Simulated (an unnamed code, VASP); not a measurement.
# Two plane-wave programs on Sc

```
CELL_PARAMETERS angstrom
0.00000 2.01507 2.27050
2.01507 0.00000 2.27050
2.01507 2.01507 0.00000
ATOMIC_POSITIONS crystal
Sc 0.00000 0.00000 0.00000
```

Change from the starting cell: strain -0.1125 x Voigt [1, 1, 0, 0, 0, 0], atoms carried along.

Alike in both runs: task single point; functional PBEsol; k mesh 18 × 18 × 18; occupations gaussian, width 0.15 eV; no spin polarisation.

```csv
,VASP,unnamed code
version,VASP 6.6.1,unnamed code
potentials or method,"VASP PAW PBE potentials, release 64 (Sc_sv)","scalar-relativistic, plane waves, PAW"
plane-wave cutoff (eV),520,420
valence electrons in the cell,11,11
```

|  | VASP | unnamed code | unnamed code less VASP |
| --- | --- | --- | --- |
| gap on the k mesh at the Fermi level (eV) | none | none | - |
| pressure (GPa) | 19.4 | 19.3 | -0.09 |
| traceless stress, the component that is largest in VASP (GPa) | -2.98 | -2.93 | +0.051 |

VASP's potentials were made for PBE, not for PBEsol. A gap of «none» marks a metal or a gap that the smearing closes.

How long it took:

- unnamed code: 3.9 s of wall time on 1 thread of an Arm Neoverse V2, started by `dft run input.yaml --threads 1 --pin off --max-ram 2560MiB --backend cpu --events-out ev --progress --plain --runs-dir out`.

Each run was timed once on a host shared with other jobs, which can slow it. A run may also have computed things that aren't shown. The unnamed code was a development build.
